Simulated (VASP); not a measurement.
# Sn9O16 (a cell with a defect) in VASP: notebook

The runs below take Sn9O16 (a cell with a defect) through relaxation of the atoms, single point, with PBE, PBE+D3(BJ).

All numbers are computed with VASP 6.6.1; they aren't measurements. Logs are shortened: lines on timing, memory, paths and dates and some standing lists are left out, and cuts for length are marked.

## Step 1: The cell of the first run

The cell holds a defect, 25 atoms: a = 6.827 Å, b = 6.827 Å, c = 8.077 Å, α = 115.00°, β = 115.00°, γ = 90.00°.

## Step 2: Relaxation of the atoms, PBE (with an interstitial atom)

File INCAR:

```
PREC = Accurate ; ENCUT = 520
EDIFF = 1E-7 ; ISMEAR = 0
SIGMA = 0.01 ; LREAL = Auto
LASPH = True ; NELM = 100
ALGO = Normal ; ISIF = 2
LWAVE = False ; LCHARG = False
GGA = PE ; IBRION = 2
NSW = 65 ; EDIFFG = -0.025
NELECT = 220.0 ; KPAR = 4
```

File KPOINTS:

```
regular mesh
0
Gamma
  3 3 3
```

File POSCAR:

```
Sn9O16
1.0
   -4.8271903414     -4.8271903414      0.0000000000
    4.8271903414     -4.8271903414      0.0000000000
    0.0000000000      4.8271903414      6.4763045005
Sn O
9 16
Direct
    0.1516855321      0.6182705483      0.2508163492
    0.3763042239      0.8771327746      0.7454050718
    0.5094033644      0.1604261989      0.2528967044
    0.8817192876      0.3825399196      0.7562081503
   -0.0081057499      0.0177220236     -0.0278146599
    0.2705189921      0.2963252955      0.5294217622
    0.4977981182      0.4642134466     -0.0025589035
    0.7511545755      0.7175883226      0.5041664046
    0.8404100147     -0.0689605017      0.2536929006
    0.1469387118      0.3159821136      0.2508074984
    0.3597553628      0.5959977789      0.7821228718
    0.5871281001      0.7704923650      0.2508002104
    0.8284271653      0.0646855665      0.7194880577
    0.1411087919      0.9453057495      0.2524513070
    0.4209931772      0.1772040400      0.7393433333
    0.6614551769      0.4126616532      0.2508086050
    0.9324537743      0.6886729828      0.7622673949
    0.1937128047      0.4728183337     -0.0045268444
    0.4490587931      0.7281686639      0.5061542561
    0.7092261725     -0.0229668263     -0.0095601242
    0.9681110823      0.2429527554      0.5092052813
    0.8171880781      0.5531160429      0.0237229812
    0.0442709765      0.7801933684      0.4778978640
    0.2699995395      0.0640969670     -0.0503750478
    0.5711902115      0.3652918788      0.5520026550
```

Potentials or basis: VASP PAW PBE potentials, release 64 (Sn_d, O).

Command:

```bash
cat potpaw_PBE.64/Sn_d/POTCAR potpaw_PBE.64/O/POTCAR > POTCAR
mpirun -np 4 vasp_std > vasp.out
```

OUTCAR:

```text
PREC = Accurate
   ENCUT = 520
   EDIFF = 1E-7
   ISMEAR = 0
   LREAL = Auto
   LASPH = True
   NELM = 100
   ISIF = 2
   GGA = PE
   IBRION = 2
   NSW = 65
   EDIFFG = -0.025
   NELECT = 220.0

 ion  position               nearest neighbor table
   1  0.152  0.618  0.251-  19 2.02  18 2.02  10 2.06  23 2.13  22 2.13  14 2.23   9 3.01   2 3.21
                             4 3.21   8 3.63   7 3.63   5 3.63   6 3.63
   2  0.376  0.877  0.745-  24 2.03  19 2.04  11 2.07  15 2.10  20 2.15  23 2.21   1 3.21   3 3.39
                             6 3.52   7 3.55   5 3.71   5 3.73   8 3.74
   3  0.509  0.160  0.253-  16 2.02  25 2.06  24 2.09  10 2.69  12 2.71   9 2.75  21 2.82  20 2.85
                             6 3.14   5 3.15   4 3.37   2 3.39   8 3.46   7 3.47
   4  0.882  0.383  0.756-  25 2.03  18 2.04  13 2.07  17 2.10  21 2.15  22 2.21   1 3.21   3 3.37
                             5 3.52   8 3.55   6 3.71   6 3.73   7 3.74
   5  0.992  0.018  0.972-  24 2.02  20 2.02  13 2.04  17 2.07  10 2.11  14 2.32   8 3.06   9 3.12
                             3 3.15   4 3.52   6 3.61   1 3.63   2 3.71   2 3.73
   6  0.271  0.296  0.529-  25 2.02  21 2.02  11 2.04  15 2.07  10 2.11  14 2.31   7 3.06   9 3.10
                             3 3.14   2 3.52   5 3.61   1 3.63   4 3.71   4 3.73
   7  0.498  0.464  0.997-  15 2.02  16 2.06  12 2.06  18 2.07  11 2.16  22 2.16   6 3.06   9 3.20
                             8 3.28   3 3.47   2 3.55   1 3.63   4 3.74
   8  0.751  0.718  0.504-  17 2.02  16 2.06  12 2.06  19 2.07  13 2.16  23 2.16   5 3.06   9 3.18
                             7 3.28   3 3.46   4 3.55   1 3.63   2 3.74
   9  0.840  0.931  0.254-  12 2.03  14 2.06  21 2.08  20 2.09  23 2.39  22 2.42   3 2.75   1 3.01
                             6 3.10   5 3.12   8 3.18   7 3.20
  10  0.147  0.316  0.251-   1 2.06   5 2.11   6 2.11   3 2.69
  11  0.360  0.596  0.782-   6 2.04   2 2.07   7 2.16
  12  0.587  0.770  0.251-   9 2.03   8 2.06   7 2.06   3 2.71
  13  0.828  0.065  0.719-   5 2.04   4 2.07   8 2.16
  14  0.141  0.945  0.252-   9 2.06   1 2.23   6 2.31   5 2.32
  15  0.421  0.177  0.739-   7 2.02   6 2.07   2 2.10
  16  0.661  0.413  0.251-   3 2.02   7 2.06   8 2.06
  17  0.932  0.689  0.762-   8 2.02   5 2.07   4 2.10
  18  0.194  0.473  0.995-   1 2.02   4 2.04   7 2.07
  19  0.449  0.728  0.506-   1 2.02   2 2.04   8 2.07
  20  0.709  0.977  0.990-   5 2.02   9 2.09   2 2.15   3 2.85
  21  0.968  0.243  0.509-   6 2.02   9 2.08   4 2.15   3 2.82
  22  0.817  0.553  0.024-   1 2.13   7 2.16   4 2.21   9 2.42
  23  0.044  0.780  0.478-   1 2.13   8 2.16   2 2.21   9 2.39
  24  0.270  0.064  0.950-   5 2.02   2 2.03   3 2.09
  25  0.571  0.365  0.552-   6 2.02   4 2.03   3 2.06

  LATTYP: Found a body centered tetragonal cell.
 ALAT       =     6.8266780490
 C/A-ratio  =     1.8973516706

  Lattice vectors:

 A1 = (  -4.8271903414,   0.0000000000,  -6.4763045005)
 A2 = (   4.8271903414,   0.0000000000,  -6.4763045005)
 A3 = (   0.0000000000,  -4.8271903414,   6.4763045005)

Analysis of symmetry for initial positions (statically):
=====================================================================
 Subroutine PRICEL returns:
 Original cell was already a primitive cell.

 Routine SETGRP: Setting up the symmetry group for a
 body centered tetragonal supercell.

 Subroutine GETGRP returns: Found  1 space group operations
 (whereof  1 operations were pure point group operations)
 out of a pool of 16 trial point group operations.

The static configuration has the point symmetry C_1 .

Analysis of symmetry for dynamics (positions and initial velocities):
=====================================================================
 Subroutine PRICEL returns:
 Original cell was already a primitive cell.

 Routine SETGRP: Setting up the symmetry group for a
 body centered tetragonal supercell.

 Subroutine GETGRP returns: Found  1 space group operations
 (whereof  1 operations were pure point group operations)
 out of a pool of 16 trial point group operations.

The dynamic configuration has the point symmetry C_1 .

 Subroutine INISYM returns: Found  1 space group operations
 (whereof  1 operations are pure point group operations),
 and found     1 'primitive' translations

----------------------------------------------------------------------------------------

                                     Primitive cell

  volume of cell :     301.8187

  direct lattice vectors                    reciprocal lattice vectors
    -4.827190341 -4.827190341  0.000000000    -0.103579922 -0.103579922  0.077204523
     4.827190341 -4.827190341  0.000000000     0.103579922 -0.103579922  0.077204523
     0.000000000  4.827190341  6.476304501     0.000000000  0.000000000  0.154409046

  length of vectors
[... 98 lines left out ...]
  0.000000 -0.333333 -0.333333      2.000000
   k-points           NKPTS =     14   k-points in BZ     NKDIM =     14   number of bands    NBANDS=    132
   number of dos      NEDOS =    301   number of ions     NIONS =     25
   total plane-waves  NPLWV = 174960
   dimension x,y,z NGX =    54 NGY =   54 NGZ =   60
   dimension x,y,z NGXF=   108 NGYF=  108 NGZF=  120
   ions per type =               9  16
   NGX,Y,Z   is equivalent  to a cutoff of  13.15, 13.15, 12.35 a.u.
   NGXF,Y,Z  is equivalent  to a cutoff of  26.30, 26.30, 24.70 a.u.
 SYSTEM =  unknown system
   PREC   = accura    normal or accurate (medium, high low for compatibility)
   ISTART =      0    job   : 0-new  1-cont  2-samecut
   ICHARG =      2    charge: 1-file 2-atom 10-const
   ISPIN  =      1    spin polarized calculation?
   LNONCOLLINEAR =      F non collinear calculations
   LSORBIT =      F    spin-orbit coupling
   LASPH  =      T    aspherical Exc in radial PAW
   ENCUT  =  520.0 eV  38.22 Ry    6.18 a.u.  12.69 12.69 15.02*2*pi/ulx,y,z
   NELM   =    100;   NELMIN=  2; NELMDL= -5     # of ELM steps
   EDIFF  = 0.1E-06   stopping-criterion for ELM
   LREAL  =      T    real-space projection
   EDIFFG = -.3E-01   stopping-criterion for IOM
   NSW    =     65    number of steps for IOM
   IBRION =      2    ionic relax: 0-MD 1-quasi-New 2-CG
   NFREE  =      1    steps in history (QN), initial steepest desc. (CG)
   ISIF   =      2    stress and relaxation
   ISYM   =      2    0-nonsym 1-usesym 2-fastsym
   POTIM  = 0.5000    time-step for ionic-motion
   TEBEG  =    0.0;   TEEND  =   0.0 temperature during run
   PSTRESS=    0.0 pullay stress
   NELECT =     220.0000    total number of electrons
   NUPDOWN=      -1.0000    fix difference up-down
   EMIN   =  10.00;   EMAX   =-10.00  energy-range for DOS
   EFERMI =   0.00;   METHOD = LEGACY
   ISMEAR =     0;   SIGMA  =   0.01  broadening in eV -4-tet -1-fermi 0-gaus
   EFERMI_NEDOS =   21; number of points for ismear=-14 and -15
   IALGO  =     38    algorithm
   IMIX   =      4    mixing-type and parameters
     AMIX     =   0.40;   BMIX     =  1.00
     AMIX_MAG =   1.60;   BMIX_MAG =  1.00
  volume/ion in A,a.u.               =      12.07        81.47
  Fermi-wavevector in a.u.,A,eV,Ry     =   1.473331  2.784192 29.534228  2.170705
  Thomas-Fermi vector in A             =   2.588237
   LORBIT       =      0    0 simple, 1 ext, 2 COOP (PROOUT), +10 PAW based schemes
   GGA     = PE    functional components
   LHFCALC =     F    Hartree Fock is set to
   AEXX    =    0.0000 exact exchange contribution
   IVDW    =     0    specifies the selected vdW correction
   LEPSILON=     F    determine dielectric tensor
   LRPA    =     F    only Hartree local field effects (RPA)
 conjugate gradient relaxation of ions
 non-spin polarized calculation
 Gauss-broadening in eV      SIGMA  =   0.01
  energy-cutoff  :      520.00
  volume of cell :      301.82
 maximum number of plane-waves:      8153
 NGX is ok and might be reduce to    54

--------------------------------------- Ionic step        1  -------------------------------------------

 number of electron     220.0000003 magnetization

 Free energy of the ion-electron system (eV)
  ---------------------------------------------------
  ext. energy  EPLUGINS =         0.00000000
  ---------------------------------------------------
  free energy    TOTEN  =      -164.78572130 eV

  energy without entropy =     -164.78572130  energy(sigma->0) =     -164.78572130

------------------------ aborting loop because EDIFF is reached ----------------------------------------

  FORCE on cell =-STRESS in cart. coord.  units (eV):
  Direction    XX          YY          ZZ          XY          YZ          ZX
  --------------------------------------------------------------------------------------
  -------------------------------------------------------------------------------------
  Total       -4.8148555      3.0485576     -1.7935408      0.9655939     -0.1487358      0.3208371
  in kB      -25.5592280     16.1829946     -9.5208502      5.1257685     -0.7895507      1.7031347
  external PRESSURE =      -6.2990279 kB  Pullay stress =       0.0000000 kB
[... 158 lines left out ...]
  FREE ENERGIE OF THE ION-ELECTRON SYSTEM (eV)
  ---------------------------------------------------
  free  energy   TOTEN  =      -164.8242124239 eV

  energy  without entropy=     -164.8242124239  energy(sigma->0) =     -164.82421242

[... ionic steps 4 to 21 ...]

--------------------------------------- Ionic step       22  -------------------------------------------

 number of electron     220.0000024 magnetization

------------------------ aborting loop because EDIFF is reached ----------------------------------------
[... 113 lines left out ...]
--------------------------------------- Ionic step       24  -------------------------------------------

 number of electron     220.0000023 magnetization

 Free energy of the ion-electron system (eV)
  ---------------------------------------------------
  ext. energy  EPLUGINS =         0.00000000
  ---------------------------------------------------
  free energy    TOTEN  =      -164.92979700 eV

  energy without entropy =     -164.92979700  energy(sigma->0) =     -164.92979700

 E-fermi :   8.8245     XC(G=0): -11.3008

 val. band max:        8.7761641174   @ k =  -0.3333   0.3333   0.3333
 cond. band min:       9.3610281426   @ k =  -0.3333   0.0000   0.3333
 fundamental gap:      0.5848640252
 Fermi energy:         8.8244977692

 k-point     1 :       0.0000    0.0000    0.0000
  band No.  band energies     occupation
      1     -14.5400      2.00000
      2     -14.2831      2.00000
      3     -14.2464      2.00000
      4     -14.1922      2.00000
      5     -14.0946      2.00000
      6     -13.9981      2.00000
[... 1739 lines left out ...]
    121      13.9204      0.00000
    122      13.9270      0.00000
 [bands above 122 left out]

------------------------ aborting loop because EDIFF is reached ----------------------------------------

  FORCE on cell =-STRESS in cart. coord.  units (eV):
  Direction    XX          YY          ZZ          XY          YZ          ZX
  --------------------------------------------------------------------------------------
  -------------------------------------------------------------------------------------
  Total       -2.5360595      6.7375855      1.6509032      1.6778832      0.0248351      0.0040588
  in kB      -13.4624441     35.7658677      8.7636714      8.9068926      0.1318348      0.0215459
  external PRESSURE =      10.3556983 kB  Pullay stress =       0.0000000 kB
[... 40 lines left out ...]
  FREE ENERGIE OF THE ION-ELECTRON SYSTEM (eV)
  ---------------------------------------------------
  free  energy   TOTEN  =      -164.9297970048 eV

  energy  without entropy=     -164.9297970048  energy(sigma->0) =     -164.92979700

 reached required accuracy - stopping structural energy minimisation
```

Wall time 42 min (4 MPI ranks of Intel Xeon 6975P-C (Granite Rapids), shared host); peak memory 0.69 GiB.

Results:

```
Free energy                  : -164.9298 eV
Energy gained by relaxing    : 5.8 meV/atom
Ionic steps                  : 24
Largest force after relaxing : 0.019 eV/Å
```

Forces in eV/Å, atoms in the order of the input:
```
Sn   0.010 -0.007  0.005
Sn   0.001  0.008 -0.004
Sn  -0.007 -0.001  0.001
Sn   0.003  0.011  0.007
Sn  -0.007  0.000 -0.007
Sn  -0.007 -0.005 -0.004
Sn   0.009 -0.014 -0.002
Sn   0.008 -0.003  0.002
Sn  -0.005 -0.006 -0.010
O   -0.004  0.000  0.002
O   -0.001 -0.004 -0.005
O   -0.003 -0.002 -0.007
O    0.000 -0.006  0.008
O    0.005 -0.001 -0.002
O   -0.006  0.011  0.008
O   -0.002 -0.007  0.007
O   -0.003  0.006 -0.003
O   -0.001  0.009 -0.013
O   -0.003  0.008 -0.006
O   -0.005  0.016 -0.001
O   -0.008  0.006  0.006
O    0.016 -0.005 -0.010
O    0.007 -0.005  0.014
O    0.005 -0.002  0.017
O   -0.001 -0.008 -0.003
```

Step by step:
```
step  energy change (eV)  largest force (eV/Å)  pressure (GPa)
   1              0.0000                0.8602           -0.63
   2             -0.0351                0.7682           -0.48
   3             -0.0385                0.4968           -0.53
   4             -0.0640                0.2183           -0.43
   5             -0.0673                0.2730           -0.36
   6             -0.0872                0.1904           -0.19
   7             -0.0919                0.2680           -0.04
   8             -0.1096                0.1543            0.08
   9             -0.1168                0.1604            0.22
  10             -0.1265                0.1229            0.40
  11             -0.1274                0.1933            0.47
  12             -0.1335                0.1277            0.71
  13             -0.1335                0.1321            0.73
  14             -0.1378                0.1047            0.83
  15             -0.1383                0.1163            0.88
  16             -0.1415                0.0556            0.96
  17             -0.1416                0.0596            0.97
  18             -0.1427                0.0456            0.98
  19             -0.1427                0.0429            0.98
  20             -0.1432                0.0331            0.99
  21             -0.1433                0.0444            0.99
  22             -0.1437                0.0274            1.01
  23             -0.1438                0.0590            1.02
  24             -0.1441                0.0191            1.04
```

Final structure:
```
Sn O
1.0
    -4.82719   -4.82719    0.00000
     4.82719   -4.82719    0.00000
     0.00000    4.82719    6.47630
Sn O
9 16
Cartesian
  2.2071 -2.4944 1.6257
  2.4210 -2.4740 4.8412
  -1.7783 -2.1056 1.6246
  -2.4051 -2.4738 4.8863
  -4.7080 -0.1652 6.3135
  0.1171 -0.1632 3.4136
  -0.0903 0.1246 6.4546
  -0.0913 -4.7029 3.2733
  0.3289 -7.3287 1.6257
  0.8228 -0.9977 1.6255
  1.1413 -0.8549 5.0322
  1.0269 -5.4208 1.6265
  -3.6843 -0.8541 4.6943
  3.8088 -4.0567 1.6263
  -1.1231 0.7196 4.8269
  -1.0915 -4.0020 1.6252
  -1.1222 -4.1069 4.9014
  1.3382 1.6098 6.4385
  1.3378 -3.2173 3.2899
  1.3199 -3.3509 6.4552
  -3.5069 -3.3499 3.2725
  -1.2569 -6.5247 0.1814
  3.5716 -1.6979 3.0693
  -1.1064 3.0772 6.2121
  -1.1069 -1.7496 3.5127
```

Levels at points of the mesh, in eV from the Fermi level:
| k point | band 108 | band 109 | band 110 | band 111 | band 112 | band 113 |
| --- | --- | --- | --- | --- | --- | --- |
| (0.00, 0.00, 0.00) | -2.78 | -2.76 | -1.90 | 0.60 | 1.86 | 2.12 |

Caveat: the cell carries a net charge on a neutralising background, which shifts energy and pressure; the cell differs from its parent crystal (with an interstitial atom); the cell is charged against a uniform background, so pressure and absolute levels hang on convention; spin-orbit coupling is left out, which moves the levels of the heavy elements.

## Step 3: Single point, PBE (with an interstitial atom, then relaxed in part)

File INCAR:

```
PREC = Accurate ; ENCUT = 520
EDIFF = 1E-6 ; ISMEAR = 0
SIGMA = 0.01 ; LREAL = Auto
LASPH = T ; NELM = 100
ALGO = Normal ; ISIF = 2
LWAVE = F ; LCHARG = T
GGA = PE ; LVHAR = T
NBANDS = 129 ; KPAR = 4
```

File KPOINTS:

```
Automatic mesh
0
Gamma
  3 3 3
```

File POSCAR:

```
Sn9O16
1.0
   -4.8271903445     -4.8271903445      0.0000000000
   -4.8271903445      4.8271903445      0.0000000000
    4.8271903445      0.0000000000     -6.4763045098
Sn O
9 16
Direct
    0.1280246421      0.6179680237      0.2444646989
    0.8745583131      0.3569755031      0.7493522951
    0.6329630185      0.1228786405      0.2542579698
    0.2566193453      0.8794827954      0.7494059275
    0.7440885601      0.6850139492      0.4749291061
    0.4957772228      0.5491186024      0.0023362069
    0.2428979827      0.2961545633      0.4964453338
    1.0186101563      0.9595110729      0.0238433656
    0.5940935135      1.0606801626      0.7493493745
    0.1338672987      0.9431560004      0.2941579320
    0.8748046432      0.6603963358      0.7493952312
    0.5889332238      0.3984109979      0.2045910606
    0.3471576938      0.2421135084      0.7493761778
    0.1365632692      0.3014086220      0.2229167061
    0.9745957948      0.0087417343      0.7493865980
    0.6630212044      0.8278802066      0.2758923568
    0.3836114725      0.6019610219      0.7493924766
    0.4539174695      0.7328247656      0.4759940870
    0.1889960139      0.5174687204     -0.0022929539
    0.9406760501      0.2690571603      0.5009925409
    0.7273779497      0.0062659050      0.0227877214
    0.0296481318      0.6470863005      0.4575281626
    0.8069894879      0.5254877576      0.0082299638
    0.5481843122      0.2668081030      0.4904896012
    0.3215621034     -0.0611826158      0.0412505097
```

Potentials or basis: VASP PAW PBE potentials, release 64 (Sn_d, O).

Command:

```bash
cat potpaw_PBE.64/Sn_d/POTCAR potpaw_PBE.64/O/POTCAR > POTCAR
mpirun -np 4 vasp_std > vasp.out
```

Wall time 9.8 min (4 MPI ranks of Intel Xeon Platinum 8259CL at 2.50GHz (Skylake/Cascade Lake), shared host); peak memory 0.62 GiB.

Results (log left out):

```yaml
Free_energy: -146.6969 eV
Pressure: 15.6 GPa
Largest_force: 0.100 eV/Å
Band_gap_on_the_k_mesh: 0.54 eV
```

Forces on the atoms (eV/Å):
```
Sn  -0.010  0.000  0.004
Sn   0.066 -0.029  0.000
Sn  -0.009  0.000  0.006
Sn  -0.099 -0.014  0.003
Sn   0.007 -0.002 -0.029
Sn   0.007 -0.008 -0.022
Sn   0.007 -0.002  0.016
Sn   0.002 -0.003  0.025
Sn  -0.015  0.000 -0.006
O    0.010 -0.004 -0.048
O   -0.014  0.002  0.000
O    0.014 -0.008  0.050
O    0.052 -0.013 -0.002
O   -0.020  0.012  0.029
O   -0.010  0.022 -0.001
O   -0.020  0.015 -0.026
O   -0.028  0.015  0.003
O    0.023  0.022 -0.004
O   -0.016 -0.009  0.005
O   -0.021 -0.009 -0.007
O    0.023  0.023  0.005
O    0.016 -0.024  0.007
O    0.011  0.017  0.005
O    0.012  0.016 -0.007
O    0.013 -0.019 -0.005
```

Stress tensor (GPa, compression positive):
```
13.86  0.17 -0.01
 0.17 17.69  0.01
-0.01  0.01 15.12
```

Levels at points of the mesh, in eV from the valence-band top:
| k point | band 108 | band 109 | band 110 | band 111 | band 112 | band 113 | band 114 | band 115 |
| --- | --- | --- | --- | --- | --- | --- | --- | --- |
| (0.00, 0.00, 0.00) | -2.44 | -2.14 | -2.03 | -0.29 | 0.54 | 1.70 | 2.57 | 2.65 |

Caveat: the cell differs from its parent crystal (with an interstitial atom, then relaxed in part); spin-orbit coupling is left out, which moves the levels of the heavy elements.

[end of part 1 of 2]
